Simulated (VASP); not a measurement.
# TiCo (Pm-3m) in VASP: a series of runs, part 2 of 2

VASP 6.6.1. Earlier steps stand in the parts before.

**4. Single point, PBE, collinear spin, antiferromagnetic start**

INCAR reads:

```
SYSTEM = TiCo
  PREC = Accurate
  ENCUT = 600
  EDIFF = 1E-6
  ISMEAR = -1
  SIGMA = 0.05
  LREAL = .FALSE.
  LASPH = .TRUE.
  NELM = 200
  ALGO = Normal
  ISIF = 2
  LWAVE = .FALSE.
  LCHARG = .TRUE.
  ISPIN = 2
  MAGMOM = 0 0 2.5 -2.5
  LORBIT = 11
  LMAXMIX = 4
  GGA = PE
  LELF = .TRUE.
  LVHAR = .TRUE.
  NBANDS = 33
  GGA_COMPAT = .FALSE.
```

KPOINTS reads:

```
regular mesh
0
G
  10 10 5
  0 0 0
```

POSCAR reads:

```
TiCo
1.0
    2.9861109900      0.0000000000      0.0000000000
    0.0000000000      2.9861109900      0.0000000000
    0.0000000000      0.0000000000      5.9722219800
Ti Co
2 2
Direct
    0.0000000000      0.0000000000      0.0000000000
    0.0000000000      0.0000000000      0.5000000000
    0.5000000000      0.5000000000      0.2500000000
    0.5000000000      0.5000000000      0.7500000000
```

Potentials or basis: VASP PAW PBE potentials, release 64 (Ti_sv, Co).

The run is started by

```bash
cat potpaw_PBE.64/Ti_sv/POTCAR potpaw_PBE.64/Co/POTCAR > POTCAR
mpirun -np 1 vasp_std > vasp.out
```

OUTCAR:

```text
SYSTEM = TiCo
   PREC = Accurate
   ENCUT = 600
   EDIFF = 1E-6
   ISMEAR = -1
   LREAL = .FALSE.
   LASPH = .TRUE.
   NELM = 200
   ISIF = 2
   ISPIN = 2
   LORBIT = 11
   GGA = PE

 ion  position               nearest neighbor table
   1  0.000  0.000  0.000-   3 2.59   4 2.59   3 2.59   4 2.59   3 2.59   4 2.59   3 2.59   4 2.59

   2  0.000  0.000  0.500-   3 2.59   4 2.59   3 2.59   4 2.59   3 2.59   4 2.59   3 2.59   4 2.59

   3  0.500  0.500  0.250-   1 2.59   2 2.59   1 2.59   2 2.59   1 2.59   2 2.59   1 2.59   2 2.59
                             4 2.99   4 2.99
   4  0.500  0.500  0.750-   1 2.59   2 2.59   1 2.59   2 2.59   1 2.59   2 2.59   1 2.59   2 2.59
                             3 2.99   3 2.99

  LATTYP: Found a simple tetragonal cell.
 ALAT       =     2.9861109900
 C/A-ratio  =     2.0000000000

  Lattice vectors:

 A1 = (   2.9861109900,   0.0000000000,   0.0000000000)
 A2 = (   0.0000000000,   2.9861109900,   0.0000000000)
 A3 = (   0.0000000000,   0.0000000000,   5.9722219800)

Analysis of symmetry for initial positions (statically):
=====================================================================
 Subroutine PRICEL returns following result:

  LATTYP: Found a simple cubic cell.
 ALAT       =     2.9861109900
[... 12 lines left out ...]
 Subroutine GETGRP returns: Found 16 space group operations
 (whereof 16 operations were pure point group operations)
 out of a pool of 16 trial point group operations.

The static configuration has the point symmetry D_4h.

Analysis of symmetry for dynamics (positions and initial velocities):
=====================================================================
 Subroutine PRICEL returns following result:

  LATTYP: Found a simple cubic cell.
 ALAT       =     2.9861109900
[... 12 lines left out ...]
 Subroutine GETGRP returns: Found 16 space group operations
 (whereof 16 operations were pure point group operations)
 out of a pool of 16 trial point group operations.

The dynamic configuration has the point symmetry D_4h.

Analysis of structural, dynamic, and magnetic symmetry:
=====================================================================
 Subroutine PRICEL returns following result:
[... 173 lines left out ...]
 fundamental gap:      0.0236242192
 Fermi energy:         9.9035095383

 spin component 1

 k-point     1 :       0.0000    0.0000    0.0000
  band No.  band energies     occupation
      1     -47.2445      1.00000
      2     -47.2128      1.00000
      3     -23.6344      1.00000
      4     -23.3391      1.00000
      5     -23.3391      1.00000
      6     -23.3351      1.00000
[... 853 lines left out ...]
     32      16.5128      0.00000
     33      19.5033      0.00000

 [... further k-points ...]

 spin component 2

 k-point     1 :       0.0000    0.0000    0.0000
  band No.  band energies     occupation
      1     -47.2445      1.00000
      2     -47.2128      1.00000
      3     -23.6344      1.00000
      4     -23.3391      1.00000
      5     -23.3391      1.00000
      6     -23.3351      1.00000
[... 853 lines left out ...]
     32      16.5128      0.00000
     33      19.5033      0.00000

 [... further k-points ...]

------------------------ aborting loop because EDIFF is reached ----------------------------------------

  FORCE on cell =-STRESS in cart. coord.  units (eV):
  Direction    XX          YY          ZZ          XY          YZ          ZX
  --------------------------------------------------------------------------------------
  -------------------------------------------------------------------------------------
  Total       -0.6200370     -0.6200370     -0.2381141      0.0000000      0.0000000      0.0000000
  in kB      -18.6543603    -18.6543603     -7.1638726      0.0000000      0.0000000      0.0000000
  external PRESSURE =     -14.8241977 kB  Pullay stress =       0.0000000 kB

 VOLUME and BASIS-vectors are now :
 -----------------------------------------------------------------------------
  energy-cutoff  :      600.00
  volume of cell :       53.25
      direct lattice vectors                 reciprocal lattice vectors
     2.986110990  0.000000000  0.000000000     0.334883735  0.000000000  0.000000000
     0.000000000  2.986110990  0.000000000     0.000000000  0.334883735  0.000000000
     0.000000000  0.000000000  5.972221980     0.000000000  0.000000000  0.167441867

 POSITION                                       TOTAL-FORCE (eV/Angst)
 -----------------------------------------------------------------------------------
      0.00000      0.00000      0.00000         0.000000      0.000000      0.000000
      0.00000      0.00000      2.98611         0.000000      0.000000     -0.000000
      1.49306      1.49306      1.49306        -0.000000     -0.000000      0.000000
      1.49306      1.49306      4.47917        -0.000000     -0.000000      0.000000
 -----------------------------------------------------------------------------------
    total drift:                                0.000000     -0.000000     -0.000000

  FREE ENERGIE OF THE ION-ELECTRON SYSTEM (eV)
  ---------------------------------------------------
  free  energy   TOTEN  =       -31.3114869684 eV

  energy  without entropy=      -31.2738914587  energy(sigma->0) =      -31.29268921

 total charge

# of ion       s       p       d       tot
------------------------------------------
    1        2.247   6.179   1.859  10.285
    2        2.247   6.179   1.859  10.285
    3        0.522   0.453   7.320   8.294
    4        0.522   0.453   7.320   8.294
--------------------------------------------------
tot          5.537  13.262  18.358  37.158

 magnetization (x)

# of ion       s       p       d       tot
------------------------------------------
    1        0.000   0.000   0.000   0.000
    2        0.000   0.000   0.000   0.000
    3        0.016   0.007   0.743   0.765
    4       -0.016  -0.007  -0.743  -0.765
--------------------------------------------------
tot          0.000   0.000   0.000   0.000
```

Run time: 6.3 min. Hardware: 1 thread of Oxide Virtual Turin-like, shared host; peak memory 0.29 GiB.

What came out:

```yaml
Free_energy: -31.3115 eV
Pressure: -1.5 GPa
Band_gap_on_the_k_mesh: zero (filled and empty bands overlap)
Net_moment: 0.00 μB per cell
Site_moments: Ti +0.00; Co +0.77, -0.77 μB
Valence_electrons_inside_the_program's_atomic_spheres: Ti 10.29; Co 8.29
```

Stress tensor (GPa, compression positive):
```
-1.87  0.00  0.00
 0.00 -1.87  0.00
 0.00  0.00 -0.72
```

Levels at points of the mesh, in eV from the Fermi level:
Spin up:
```tsv
k point	band 17	band 18	band 19	band 20	band 21	band 22	band 23	band 24	band 25	band 26
(0.00, 0.00, 0.00)	-1.64	-1.33	-1.33	-1.03	-0.74	-0.05	0.68	0.68	0.80	0.90
(0.50, 0.00, 0.00)	-1.58	-1.09	-0.90	-0.74	-0.19	0.37	0.64	0.65	0.68	0.68
(0.50, 0.50, 0.00)	-2.06	-2.06	-1.30	-0.95	-0.04	0.13	0.64	0.64	1.21	2.57
```
Spin down:
| k point | band 17 | band 18 | band 19 | band 20 | band 21 | band 22 | band 23 | band 24 | band 25 | band 26 |
| --- | --- | --- | --- | --- | --- | --- | --- | --- | --- | --- |
| (0.00, 0.00, 0.00) | -1.64 | -1.33 | -1.33 | -1.03 | -0.74 | -0.05 | 0.68 | 0.68 | 0.80 | 0.90 |
| (0.50, 0.00, 0.00) | -1.58 | -1.09 | -0.90 | -0.74 | -0.19 | 0.37 | 0.64 | 0.65 | 0.68 | 0.68 |
| (0.50, 0.50, 0.00) | -2.06 | -2.06 | -1.30 | -0.95 | -0.04 | 0.13 | 0.64 | 0.64 | 1.21 | 2.57 |

Caveat: the antiferromagnetic order is the one typed at the start, and another may lie lower.

**5. Overview**

```csv
spin,gap on the mesh (eV),pressure (GPa),moment (μB)
off,none,-3.0,-
"collinear, ferromagnetic start",none,-0.6,1.72
"collinear, antiferromagnetic start",none,-1.5,0.00
```

Alike in all rows: task single point; level PBE; potentials or basis VASP PAW PBE potentials, release 64 (Ti_sv, Co); cell as given; k mesh 10 × 10 × 5; cutoff (eV) 600; smearing fermi-dirac 0.05 eV.

Caveats: the antiferromagnetic order is the one typed at the start, and another may lie lower (at least some runs).

Total energies depend on the potentials used, so only differences within one code and one set of settings carry meaning.

The gap in the log of VASP goes by the Fermi energy; the results here count the filled bands.